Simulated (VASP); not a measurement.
# SnTe (P6_3mc) in VASP: notebook

SnTe is run at these levels: PBE; tasks: single point, relaxation of cell and atoms.

All numbers are computed with VASP 6.6.1; they aren't measurements. Logs are shortened: lines on timing, memory, paths and dates and some standing lists are left out, and cuts for length are marked.

## 1. The cell of the first run

Symmetry: P6_3mc, No. 186, hexagonal system. Conventional cell: a = 5.427 Å, b = 5.427 Å, c = 6.510 Å, α = 90.00°, β = 90.00°, γ = 120.00°. Within 4.1 Å of Sn (site symmetry 3m) lie 5 Te at 3.10 to 3.41 Å. Within 4.1 Å of Te (site symmetry 3m) lie 5 Sn at 3.10 to 3.41 Å.

## 2. Single point, PBE

INCAR reads:

```
SYSTEM = SnTe
PREC = Accurate
ENCUT = 520
EDIFF = 1E-6
ISMEAR = 0
SIGMA = 0.02
LREAL = .FALSE.
LASPH = .TRUE.
NELM = 100
ALGO = Normal
ISIF = 2
LWAVE = .FALSE.
LCHARG = .TRUE.
GGA = PE
LELF = .TRUE.
LVHAR = .TRUE.
NBANDS = 28
```

KPOINTS reads:

```
regular mesh
0
G
  6 6 4
  0 0 0
```

POSCAR reads:

```
SnTe
1.0
    5.4273531698      0.0000000000      0.0000000000
   -2.7136765849      4.7002257203      0.0000000000
    0.0000000000      0.0000000000      6.5100374446
Sn Te
2 2
Direct
    0.3333333333      0.6666666667     -0.0507269665
    0.6666666667      0.3333333333      0.4492730335
    0.3333333333      0.6666666667      0.4257269665
    0.6666666667      0.3333333333      0.9257269665
```

Potentials or basis: VASP PAW PBE potentials, release 64 (Sn_d, Te).

Launch:

```sh
$ cat potpaw_PBE.64/Sn_d/POTCAR potpaw_PBE.64/Te/POTCAR > POTCAR
$ mpirun -np 1 vasp_std > vasp.out
```

OUTCAR:

```text
SYSTEM = SnTe
   PREC = Accurate
   ENCUT = 520
   EDIFF = 1E-6
   ISMEAR = 0
   LREAL = .FALSE.
   LASPH = .TRUE.
   NELM = 100
   ISIF = 2
   GGA = PE

 ion  position               nearest neighbor table
   1  0.333  0.667  0.949-   3 3.10   4 3.14   4 3.14   4 3.14   3 3.41
   2  0.667  0.333  0.449-   4 3.10   3 3.14   3 3.14   3 3.14   4 3.41
   3  0.333  0.667  0.426-   1 3.10   2 3.14   2 3.14   2 3.14   1 3.41
   4  0.667  0.333  0.926-   2 3.10   1 3.14   1 3.14   1 3.14   2 3.41

  LATTYP: Found a hexagonal cell.
 ALAT       =     5.4273531698
 C/A-ratio  =     1.1994866081

  Lattice vectors:

 A1 = (   5.4273531698,   0.0000000000,   0.0000000000)
 A2 = (  -2.7136765849,   4.7002257203,   0.0000000000)
 A3 = (   0.0000000000,   0.0000000000,   6.5100374446)

Analysis of symmetry for initial positions (statically):
=====================================================================
 Subroutine PRICEL returns:
 Original cell was already a primitive cell.

 Routine SETGRP: Setting up the symmetry group for a
 hexagonal supercell.

 Subroutine GETGRP returns: Found 12 space group operations
 (whereof  6 operations were pure point group operations)
 out of a pool of 24 trial point group operations.

The static configuration has the point symmetry C_3v.
 The point group associated with its full space group is C_6v.

Analysis of symmetry for dynamics (positions and initial velocities):
=====================================================================
 Subroutine PRICEL returns:
 Original cell was already a primitive cell.

 Routine SETGRP: Setting up the symmetry group for a
 hexagonal supercell.

 Subroutine GETGRP returns: Found 12 space group operations
 (whereof  6 operations were pure point group operations)
 out of a pool of 24 trial point group operations.

The dynamic configuration has the point symmetry C_3v.
 The point group associated with its full space group is C_6v.

 Subroutine INISYM returns: Found 12 space group operations
 (whereof  6 operations are pure point group operations),
 and found     1 'primitive' translations

----------------------------------------------------------------------------------------

                                     Primitive cell

  volume of cell :     166.0697

  direct lattice vectors                    reciprocal lattice vectors
     5.427353170  0.000000000  0.000000000     0.184251875  0.106377870  0.000000000
    -2.713676585  4.700225720  0.000000000     0.000000000  0.212755740  0.000000000
     0.000000000  0.000000000  6.510037445     0.000000000  0.000000000  0.153608947

  length of vectors
     5.427353170  5.427353170  6.510037445     0.212755740  0.212755740  0.153608947

  position of ions in fractional coordinates (direct lattice)
     0.333333333  0.666666667  0.949273033
     0.666666667  0.333333333  0.449273033
     0.333333333  0.666666667  0.425726967
     0.666666667  0.333333333  0.925726967

  ion indices of the primitive-cell ions
   primitive index   ion index
                 1           1
                 2           2
                 3           3
                 4           4

----------------------------------------------------------------------------------------

 KPOINTS: regular mesh

Automatic generation of k-mesh.
 Grid dimensions read from file:
 generate k-points for:    6    6    4

 Generating k-lattice:

  Cartesian coordinates                     Fractional coordinates (reciprocal lattice)
     0.030708646  0.017729645  0.000000000     0.166666667 -0.000000000  0.000000000
     0.000000000  0.035459290  0.000000000     0.000000000  0.166666667  0.000000000
     0.000000000  0.000000000  0.038402237     0.000000000  0.000000000  0.250000000

  Length of vectors
     0.035459290  0.035459290  0.038402237

  Shift w.r.t. Gamma in fractional coordinates (k-lattice)
     0.000000000  0.000000000  0.000000000

 Subroutine IBZKPT returns following result:
 ===========================================

 Found     21 irreducible k-points:

 Following reciprocal coordinates:
            Coordinates               Weight
  0.000000  0.000000  0.000000      1.000000
  0.166667  0.000000  0.000000      6.000000
  0.333333  0.000000  0.000000      6.000000
  0.500000  0.000000  0.000000      3.000000
  0.166667  0.166667  0.000000      6.000000
  0.333333  0.166667  0.000000     12.000000
[... 13 lines left out ...]
  0.333333  0.166667  0.500000     12.000000
  0.333333  0.333333  0.500000      2.000000
   k-points           NKPTS =     21   k-points in BZ     NKDIM =     21   number of bands    NBANDS=     28
   number of dos      NEDOS =    301   number of ions     NIONS =      4
   total plane-waves  NPLWV =  76800
   dimension x,y,z NGX =    40 NGY =   40 NGZ =   48
   dimension x,y,z NGXF=    80 NGYF=   80 NGZF=   96
   ions per type =               2   2
   NGX,Y,Z   is equivalent  to a cutoff of  12.25, 12.25, 12.26 a.u.
   NGXF,Y,Z  is equivalent  to a cutoff of  24.50, 24.50, 24.52 a.u.
 SYSTEM =  SnTe
   PREC   = accura    normal or accurate (medium, high low for compatibility)
   ISTART =      0    job   : 0-new  1-cont  2-samecut
   ICHARG =      2    charge: 1-file 2-atom 10-const
   ISPIN  =      1    spin polarized calculation?
   LNONCOLLINEAR =      F non collinear calculations
   LSORBIT =      F    spin-orbit coupling
   LASPH  =      T    aspherical Exc in radial PAW
   ENCUT  =  520.0 eV  38.22 Ry    6.18 a.u.  10.09 10.09 12.10*2*pi/ulx,y,z
   NELM   =    100;   NELMIN=  2; NELMDL= -5     # of ELM steps
   EDIFF  = 0.1E-05   stopping-criterion for ELM
   LREAL  =      F    real-space projection
   EDIFFG = 0.1E-04   stopping-criterion for IOM
   NSW    =      0    number of steps for IOM
   IBRION =     -1    ionic relax: 0-MD 1-quasi-New 2-CG
   NFREE  =      0    steps in history (QN), initial steepest desc. (CG)
   ISIF   =      2    stress and relaxation
   ISYM   =      2    0-nonsym 1-usesym 2-fastsym
   POTIM  = 0.5000    time-step for ionic-motion
   TEBEG  =    0.0;   TEEND  =   0.0 temperature during run
   PSTRESS=    0.0 pullay stress
   NELECT =      40.0000    total number of electrons
   NUPDOWN=      -1.0000    fix difference up-down
   EMIN   =  10.00;   EMAX   =-10.00  energy-range for DOS
   EFERMI =   0.00;   METHOD = LEGACY
   ISMEAR =     0;   SIGMA  =   0.02  broadening in eV -4-tet -1-fermi 0-gaus
   EFERMI_NEDOS =   21; number of points for ismear=-14 and -15
   IALGO  =     38    algorithm
   IMIX   =      4    mixing-type and parameters
     AMIX     =   0.40;   BMIX     =  1.00
     AMIX_MAG =   1.60;   BMIX_MAG =  1.00
  volume/ion in A,a.u.               =      41.52       280.17
  Fermi-wavevector in a.u.,A,eV,Ry     =   1.018587  1.924850 14.116305  1.037519
  Thomas-Fermi vector in A             =   2.152053
   LORBIT       =      0    0 simple, 1 ext, 2 COOP (PROOUT), +10 PAW based schemes
   GGA     = PE    functional components
   LHFCALC =     F    Hartree Fock is set to
   AEXX    =    0.0000 exact exchange contribution
   IVDW    =     0    specifies the selected vdW correction
   LEPSILON=     F    determine dielectric tensor
   LRPA    =     F    only Hartree local field effects (RPA)
 non-spin polarized calculation
 Gauss-broadening in eV      SIGMA  =   0.02
  energy-cutoff  :      520.00
  volume of cell :      166.07
 maximum number of plane-waves:      4500
   NGX = 21   NGY = 21   NGZ = 25

 number of electron      40.0000007 magnetization

 Free energy of the ion-electron system (eV)
  ---------------------------------------------------
  ext. energy  EPLUGINS =         0.00000000
  ---------------------------------------------------
  free energy    TOTEN  =       -14.66517754 eV

  energy without entropy =      -14.66517754  energy(sigma->0) =      -14.66517754

 E-fermi :   4.2142     XC(G=0):  -7.9719

 val. band max:        4.1303295929   @ k =   0.3333   0.3333   0.5000
 cond. band min:       4.7639666941   @ k =   0.3333   0.3333   0.5000
 fundamental gap:      0.6336371012
 Fermi energy:         4.2142397110

 k-point     1 :       0.0000    0.0000    0.0000
  band No.  band energies     occupation
      1     -17.6467      2.00000
      2     -17.6467      2.00000
      3     -17.6464      2.00000
      4     -17.6464      2.00000
      5     -17.6419      2.00000
      6     -17.6334      2.00000
[... 20 lines left out ...]
     27       8.8929      0.00000
     28       8.8929      0.00000

 k-point     2 :       0.1667    0.0000    0.0000
  band No.  band energies     occupation
      1     -17.6480      2.00000
      2     -17.6466      2.00000
      3     -17.6466      2.00000
      4     -17.6458      2.00000
      5     -17.6400      2.00000
      6     -17.6336      2.00000
[... 20 lines left out ...]
     27       8.7786      0.00000
     28       9.0869      0.00000

 k-point     3 :       0.3333    0.0000    0.0000
  band No.  band energies     occupation
      1     -17.6494      2.00000
      2     -17.6471      2.00000
      3     -17.6463      2.00000
      4     -17.6448      2.00000
      5     -17.6371      2.00000
      6     -17.6340      2.00000
[... 20 lines left out ...]
     27       8.5866      0.00000
     28       9.2675      0.00000

 k-point     4 :       0.5000    0.0000    0.0000
  band No.  band energies     occupation
      1     -17.6500      2.00000
      2     -17.6474      2.00000
      3     -17.6460      2.00000
      4     -17.6443      2.00000
      5     -17.6354      2.00000
      6     -17.6342      2.00000
[... 485 lines left out ...]
     27      10.1789      0.00000
     28      10.1789      0.00000

 k-point    20 :       0.3333    0.1667    0.5000
  band No.  band energies     occupation
      1     -17.6475      2.00000
      2     -17.6475      2.00000
      3     -17.6454      2.00000
      4     -17.6454      2.00000
      5     -17.6357      2.00000
      6     -17.6357      2.00000
[... 20 lines left out ...]
     27       9.2813      0.00000
     28       9.2813      0.00000

 k-point    21 :       0.3333    0.3333    0.5000
  band No.  band energies     occupation
      1     -17.6475      2.00000
      2     -17.6475      2.00000
      3     -17.6452      2.00000
      4     -17.6452      2.00000
      5     -17.6357      2.00000
      6     -17.6357      2.00000
[... 20 lines left out ...]
     27       8.9648      0.00000
     28       8.9648      0.00000

------------------------ aborting loop because EDIFF is reached ----------------------------------------

  FORCE on cell =-STRESS in cart. coord.  units (eV):
  Direction    XX          YY          ZZ          XY          YZ          ZX
  --------------------------------------------------------------------------------------
  -------------------------------------------------------------------------------------
  Total       -0.0462656     -0.0462656     -0.0253636      0.0000000      0.0000000      0.0000000
  in kB       -0.4463532     -0.4463532     -0.2446989      0.0000000      0.0000000      0.0000000
  external PRESSURE =      -0.3791351 kB  Pullay stress =       0.0000000 kB

 VOLUME and BASIS-vectors are now :
 -----------------------------------------------------------------------------
  energy-cutoff  :      520.00
  volume of cell :      166.07
      direct lattice vectors                 reciprocal lattice vectors
     5.427353170  0.000000000  0.000000000     0.184251875  0.106377870  0.000000000
    -2.713676585  4.700225720  0.000000000     0.000000000  0.212755740  0.000000000
     0.000000000  0.000000000  6.510037445     0.000000000  0.000000000  0.153608947

 POSITION                                       TOTAL-FORCE (eV/Angst)
 -----------------------------------------------------------------------------------
     -0.00000      3.13348      6.17980        -0.000000     -0.000000     -0.000963
      2.71368      1.56674      2.92478         0.000000      0.000000     -0.000963
     -0.00000      3.13348      2.77150         0.000000     -0.000000      0.000963
      2.71368      1.56674      6.02652         0.000000      0.000000      0.000963
 -----------------------------------------------------------------------------------
    total drift:                               -0.000000      0.000000      0.000191

  FREE ENERGIE OF THE ION-ELECTRON SYSTEM (eV)
  ---------------------------------------------------
  free  energy   TOTEN  =       -14.6651775373 eV

  energy  without entropy=      -14.6651775373  energy(sigma->0) =      -14.66517754
```

Wall time 2.8 min (1 thread of Intel Xeon 8259CL, shared host); peak memory 0.3 GiB.

Results:

| Item | Value |
| --- | --- |
| Free energy | -14.6652 eV |
| Pressure | 0.0 GPa |
| Band gap on the k mesh | 0.63 eV |

Caveat: semilocal functionals underestimate gaps, and a narrow one can read as zero; spin-orbit coupling is left out, which moves the levels of the heavy elements. A k mesh can miss the band edges.

## 3. Relaxation of cell and atoms, PBE

This run uses another cell than the first one, of 41.32 Å³/atom.

INCAR reads:

```
  PREC = Accurate
  ENCUT = 600
  EDIFF = 1E-6
  ISMEAR = 0
  SIGMA = 0.02
  LREAL = F
  LASPH = T
  NELM = 100
  ALGO = Normal
  ISIF = 3
  LWAVE = F
  LCHARG = F
  GGA = PE
  IBRION = 2
  NSW = 80
  EDIFFG = -0.01
```

KPOINTS reads:

```
Automatic mesh
0
Gamma
  6 6 4
```

POSCAR reads:

```
SnTe
1.0
    5.4157570855      0.0000000000      0.0000000000
   -2.7078785427      4.6901832168      0.0000000000
    0.0000000000      0.0000000000      6.5062434636
Sn Te
2 2
Direct
    0.3333333333      0.6666666667     -0.0507108488
    0.6666666667      0.3333333333      0.4492891512
    0.3333333333      0.6666666667      0.4257108488
    0.6666666667      0.3333333333      0.9257108488
```

Potentials or basis: VASP PAW PBE potentials, release 64 (Sn_d, Te).

Launch:

```sh
$ cat potpaw_PBE.64/Sn_d/POTCAR potpaw_PBE.64/Te/POTCAR > POTCAR
$ mpirun -np 1 vasp_std > vasp.out
```

OUTCAR:

```text
PREC = Accurate
   ENCUT = 600
   EDIFF = 1E-6
   ISMEAR = 0
   LREAL = F
   LASPH = T
   NELM = 100
   ISIF = 3
   GGA = PE
   IBRION = 2
   NSW = 80
   EDIFFG = -0.01

 ion  position               nearest neighbor table
   1  0.333  0.667  0.949-   3 3.10   4 3.13   4 3.13   4 3.13   3 3.41
   2  0.667  0.333  0.449-   4 3.10   3 3.13   3 3.13   3 3.13   4 3.41
   3  0.333  0.667  0.426-   1 3.10   2 3.13   2 3.13   2 3.13   1 3.41
   4  0.667  0.333  0.926-   2 3.10   1 3.13   1 3.13   1 3.13   2 3.41

  LATTYP: Found a hexagonal cell.
[... 814 lines left out ...]
  -------------------------------------------------------------------------------------
  Total       -0.0148183     -0.0148183     -0.0205579     -0.0000000      0.0000000      0.0000000
  in kB       -0.1429855     -0.1429855     -0.1983680     -0.0000000      0.0000000      0.0000000
  external PRESSURE =      -0.1614463 kB  Pullay stress =       0.0000000 kB

 VOLUME and BASIS-vectors are now :
 -----------------------------------------------------------------------------
  energy-cutoff  :      600.00
  volume of cell :      166.04
      direct lattice vectors                 reciprocal lattice vectors
     5.426427757  0.000000000  0.000000000     0.184283297  0.106396011  0.000000000
    -2.713213879  4.699424290  0.000000000    -0.000000000  0.212792023  0.000000000
     0.000000000  0.000000000  6.511172096     0.000000000  0.000000000  0.153582179

 POSITION                                       TOTAL-FORCE (eV/Angst)
 -----------------------------------------------------------------------------------
     -0.00000      3.13295      6.18076         0.000000      0.000000     -0.000139
      2.71321      1.56647      2.92517        -0.000000     -0.000000     -0.000139
     -0.00000      3.13295      2.77210        -0.000000      0.000000      0.000139
      2.71321      1.56647      6.02769         0.000000     -0.000000      0.000139
 -----------------------------------------------------------------------------------
    total drift:                               -0.000000      0.000000      0.000787

  FREE ENERGIE OF THE ION-ELECTRON SYSTEM (eV)
  ---------------------------------------------------
  free  energy   TOTEN  =       -14.6652843051 eV

  energy  without entropy=      -14.6652843051  energy(sigma->0) =      -14.66528431

 reached required accuracy - stopping structural energy minimisation
```

It took 5.3 min on 1 thread of Intel Xeon 8259CL, shared host; peak memory 0.4 GiB.

Results:

```
Free energy                           : -14.6653 eV
Relaxed volume                        : 41.51 Å³/atom
Relaxed cell                          : a = 5.426 Å, b = 5.426 Å, c = 6.511 Å, α = 90.00°, β = 90.00°, γ = 120.00°
Space group after relaxing (to 0.1 Å) : P6_3mc (No. 186)
Energy gained by relaxing             : 0.1 meV/atom
Ionic steps                           : 2
Pressure after relaxing               : 0.0 GPa
Band gap on the k mesh                : 0.63 eV
```

Step by step:
```tsv
step	energy change (eV)	largest force (eV/Å)	pressure (GPa)	volume (Å³)
1	0.0000	0.0047	0.13	165.26
2	-0.0003	0.0001	-0.02	166.04
```

Final structure:
```cif
data_structure
_symmetry_space_group_name_H-M 'P 1'
_symmetry_Int_Tables_number 1
_cell_length_a 5.4264
_cell_length_b 5.4264
_cell_length_c 6.5112
_cell_angle_alpha 90.000
_cell_angle_beta 90.000
_cell_angle_gamma 120.000
_cell_volume 166.04
loop_
_atom_site_label
_atom_site_type_symbol
_atom_site_fract_x
_atom_site_fract_y
_atom_site_fract_z
_atom_site_occupancy
Sn1 Sn 0.33333 0.66667 0.94925 1
Sn2 Sn 0.66667 0.33333 0.44925 1
Te1 Te 0.33333 0.66667 0.42575 1
Te2 Te 0.66667 0.33333 0.92575 1
```

Levels at points of the mesh, in eV from the valence-band top:
```csv
k point,band 18,band 19,band 20,band 21,band 22,band 23
"(0.00, 0.00, 0.00)",-1.95,-1.95,-1.91,0.67,0.67,2.27
"(0.50, 0.00, 0.00)",-2.33,-2.22,-0.61,1.80,2.69,3.11
"(0.00, 0.00, 0.50)",-2.68,-1.55,-1.55,1.19,1.19,1.19
"(0.50, 0.00, 0.50)",-1.97,-0.83,-0.83,0.74,0.74,2.36
```

Caveat: semilocal functionals underestimate gaps, and a narrow one can read as zero; spin-orbit coupling is left out, which moves the levels of the heavy elements. A k mesh can miss the band edges.
